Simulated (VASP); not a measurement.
# LaTeF (P-1) in VASP: single point with LDA

Aim: the single point of LaTeF with LDA.

All numbers are computed with VASP 6.6.1; they aren't measurements. Logs are shortened: lines on timing, memory, paths and dates and some standing lists are left out, and cuts for length are marked.

### 1 The cell of the first run

The typed cell holds 12 atoms: a = 7.317 Å, b = 4.104 Å, c = 9.574 Å, α = 89.98°, β = 90.00°, γ = 89.98°.

### 2 Single point, LDA

Contents of INCAR:

```
ALGO = Normal
EDIFF = 1E-6
ENCUT = 600
GGA_COMPAT = F
ISIF = 2
ISMEAR = -1
LASPH = T
LCHARG = T
LELF = T
LMAXMIX = 6
LREAL = F
LVHAR = T
LWAVE = F
NBANDS = 60
NELM = 200
PREC = Accurate
SIGMA = 0.0724
```

Contents of KPOINTS:

```
Automatic mesh
0
Gamma
  3 5 2
  0 0.5 0
```

Contents of POSCAR:

```
LaTeF
1.0
    7.3167315398      0.0023403749     -0.0001260796
   -0.0001008527      4.1036157740     -0.0005607539
   -0.0004088158      0.0052320045      9.5736336442
La F Te
4 4 4
Direct
    0.2967507076      0.2518827065      0.4079614508
    0.2037950433      0.7517213851      0.9079622413
    0.7967450095      0.2519044306      0.0927411041
    0.7037838102      0.7517477820      0.5927354639
    0.1148743096      0.2517157950      0.0238652708
    0.3856580075      0.7517731769      0.5238569470
    0.6148883164      0.2518603316      0.4768373566
    0.8856633348      0.7519196360      0.9768330388
    0.0287109759      0.2517389479      0.6783669035
    0.4718273878      0.7519214672      0.1783804568
    0.5287079023      0.2517016710      0.8223224229
    0.9718311951      0.7518966701      0.3223363434
```

Potentials or basis: VASP PAW LDA potentials, release 64 (La, F, Te).

Started as:

```console
> cat potpaw_LDA.64/La/POTCAR potpaw_LDA.64/F/POTCAR potpaw_LDA.64/Te/POTCAR > POTCAR
> mpirun -np 1 vasp_std > vasp.out
```

OUTCAR:

```text
EDIFF = 1E-6
   ENCUT = 600
   ISIF = 2
   ISMEAR = -1
   LASPH = T
   LREAL = F
   NELM = 200
   PREC = Accurate

 ion  position               nearest neighbor table
   1  0.297  0.252  0.408-   7 2.42   6 2.42   6 2.42  12 3.24  12 3.25   9 3.25  10 3.27  10 3.27

   2  0.204  0.752  0.908-   8 2.42   5 2.42   5 2.42  11 3.25  11 3.25  10 3.25   9 3.27   9 3.27

   3  0.797  0.252  0.093-   5 2.42   8 2.42   8 2.42  10 3.25  10 3.25  11 3.25  12 3.27  12 3.27

   4  0.704  0.752  0.593-   6 2.42   7 2.42   7 2.42   9 3.24   9 3.25  12 3.25  11 3.27  11 3.27

   5  0.115  0.252  0.024-   3 2.42   2 2.42   2 2.42
   6  0.386  0.752  0.524-   4 2.42   1 2.42   1 2.42
   7  0.615  0.252  0.477-   1 2.42   4 2.42   4 2.42
   8  0.886  0.752  0.977-   2 2.42   3 2.42   3 2.42
   9  0.029  0.252  0.678-   4 3.24   4 3.25   1 3.25   2 3.27   2 3.27
  10  0.472  0.752  0.178-   3 3.25   3 3.25   2 3.25   1 3.27   1 3.27
  11  0.529  0.252  0.822-   2 3.25   2 3.25   3 3.25   4 3.27   4 3.27
  12  0.972  0.752  0.322-   1 3.24   1 3.25   4 3.25   3 3.27   3 3.27

  LATTYP: Found a triclinic cell.
 ALAT       =     4.1036158136
 B/A-ratio  =     2.5386388004
 C/A-ratio  =     1.7829963251
 COS(alpha) =     0.0000614012
 COS(beta)  =     0.0002952920
 COS(gamma) =     0.3942885370

  Lattice vectors:

 A1 = (  -0.0001008527,   4.1036157740,  -0.0005607539)
 A2 = (  -0.0005096685,   4.1088477785,   9.5730728903)
 A3 = (   7.3167315398,   0.0023403749,  -0.0001260796)

Analysis of symmetry for initial positions (statically):
=====================================================================
 Subroutine PRICEL returns:
 Original cell was already a primitive cell.

 Routine SETGRP: Setting up the symmetry group for a
 triclinic supercell.

 Subroutine GETGRP returns: Found  1 space group operations
 (whereof  1 operations were pure point group operations)
 out of a pool of  2 trial point group operations.

The static configuration has the point symmetry C_1 .

Analysis of symmetry for dynamics (positions and initial velocities):
=====================================================================
 Subroutine PRICEL returns:
 Original cell was already a primitive cell.

 Routine SETGRP: Setting up the symmetry group for a
 triclinic supercell.

 Subroutine GETGRP returns: Found  1 space group operations
 (whereof  1 operations were pure point group operations)
 out of a pool of  2 trial point group operations.

The dynamic configuration has the point symmetry C_1 .

[... 119 lines left out ...]
   PSTRESS=    0.0 pullay stress
   NELECT =      96.0000    total number of electrons
   NUPDOWN=      -1.0000    fix difference up-down
   EMIN   =  10.00;   EMAX   =-10.00  energy-range for DOS
   EFERMI =   0.00;   METHOD = LEGACY
   ISMEAR =    -1;   SIGMA  =   0.07  broadening in eV -4-tet -1-fermi 0-gaus
   EFERMI_NEDOS =   21; number of points for ismear=-14 and -15
   IALGO  =     38    algorithm
   IMIX   =      4    mixing-type and parameters
     AMIX     =   0.40;   BMIX     =  1.00
     AMIX_MAG =   1.60;   BMIX_MAG =  1.00
  volume/ion in A,a.u.               =      23.95       161.65
  Fermi-wavevector in a.u.,A,eV,Ry     =   1.135826  2.146399 17.552876  1.290100
  Thomas-Fermi vector in A             =   2.272531
   LORBIT       =      0    0 simple, 1 ext, 2 COOP (PROOUT), +10 PAW based schemes
   GGA     = CA    functional components
   LHFCALC =     F    Hartree Fock is set to
   AEXX    =    0.0000 exact exchange contribution
   IVDW    =     0    specifies the selected vdW correction
   LEPSILON=     F    determine dielectric tensor
   LRPA    =     F    only Hartree local field effects (RPA)
 non-spin polarized calculation
  energy-cutoff  :      600.00
  volume of cell :      287.45
 maximum number of plane-waves:      9614
 NGX is ok and might be reduce to    60
   NGX = 29   NGY = 17   NGZ = 39

 number of electron      95.9999992 magnetization

 Free energy of the ion-electron system (eV)
  ---------------------------------------------------
  ext. energy  EPLUGINS =         0.00000000
  ---------------------------------------------------
  free energy    TOTEN  =       -79.96960935 eV

  energy without entropy =      -79.96960618  energy(sigma->0) =      -79.96960776

 E-fermi :   7.3195     XC(G=0): -10.0994

 val. band max:        6.3983478797   @ k =  -0.0000   0.1000   0.0000
 cond. band min:       8.2096063295   @ k =  -0.0000   0.1000   0.0000
 fundamental gap:      1.8112584498
 Fermi energy:         7.3194938445

 k-point     1 :      -0.0000    0.1000    0.0000
  band No.  band energies     occupation
      1     -25.6415      2.00000
      2     -25.6339      2.00000
      3     -25.5433      2.00000
      4     -25.5412      2.00000
      5     -17.6814      2.00000
      6     -17.6720      2.00000
[... 997 lines left out ...]
     59       8.9856      0.00000
     60       9.0181      0.00000

------------------------ aborting loop because EDIFF is reached ----------------------------------------

  FORCE on cell =-STRESS in cart. coord.  units (eV):
  Direction    XX          YY          ZZ          XY          YZ          ZX
  --------------------------------------------------------------------------------------
  -------------------------------------------------------------------------------------
  Total       -0.0610968     -0.0035807     -0.1014415     -0.0160073     -0.0227533      0.0038726
  in kB       -0.3405403     -0.0199582     -0.5654130     -0.0892212     -0.1268221      0.0215849
  external PRESSURE =      -0.3086371 kB  Pullay stress =       0.0000000 kB

 VOLUME and BASIS-vectors are now :
 -----------------------------------------------------------------------------
  energy-cutoff  :      600.00
  volume of cell :      287.45
      direct lattice vectors                 reciprocal lattice vectors
     7.316731540  0.002340375 -0.000126080     0.136673047  0.000003360  0.000005834
    -0.000100853  4.103615774 -0.000560754    -0.000077950  0.243687512 -0.000133179
    -0.000408816  0.005232004  9.573633644     0.000001795  0.000014273  0.104453540

 POSITION                                       TOTAL-FORCE (eV/Angst)
 -----------------------------------------------------------------------------------
      2.17105      1.03646      3.90549        -0.005289     -0.000449     -0.002403
      1.49067      3.09000      8.69205         0.004158      0.000213     -0.002248
      5.82951      1.03607      0.88763        -0.004211     -0.000035      0.002017
      5.14908      3.08963      5.67412         0.005701      0.000487      0.002726
      0.84047      1.03334      0.22832        -0.002162      0.000373      0.003846
      2.82147      3.08863      5.01474         0.002300      0.000611      0.004220
      4.49875      1.03747      4.56485        -0.002497     -0.000611     -0.004095
      6.47969      3.09277      9.35131         0.002007     -0.000477     -0.003671
      0.20977      1.03666      6.49429        -0.000375     -0.000127     -0.003477
      3.45209      3.08763      1.70727         0.000667     -0.000171     -0.003642
      3.86805      1.03843      7.87241        -0.000487      0.000199      0.003470
      7.11042      3.08946      3.08539         0.000187     -0.000012      0.003256
 -----------------------------------------------------------------------------------
    total drift:                                0.000124      0.000218      0.000126

  FREE ENERGIE OF THE ION-ELECTRON SYSTEM (eV)
  ---------------------------------------------------
  free  energy   TOTEN  =       -79.9696093471 eV

  energy  without entropy=      -79.9696061779  energy(sigma->0) =      -79.96960776
```

Wall time 9.2 min (1 thread of Intel Xeon 8481C, shared host); peak memory 0.52 GiB.

Results:

```yaml
Free_energy: -79.9696 eV
Pressure: 0.0 GPa
Largest_force: 0.006 eV/Å
Band_gap_on_the_k_mesh: 1.81 eV
```

Forces in eV/Å, atoms in the order of the input:
```
La  -0.005  0.000 -0.002
La   0.004  0.000 -0.002
La  -0.004  0.000  0.002
La   0.006  0.000  0.003
F   -0.002  0.000  0.004
F    0.002  0.001  0.004
F   -0.002 -0.001 -0.004
F    0.002  0.000 -0.004
Te   0.000  0.000 -0.003
Te   0.001  0.000 -0.004
Te   0.000  0.000  0.003
Te   0.000  0.000  0.003
```

Caveat: spin-orbit coupling is left out, which moves the levels of the heavy elements; a shifted mesh leaves out Γ, where band edges can lie. A k mesh can miss the band edges.
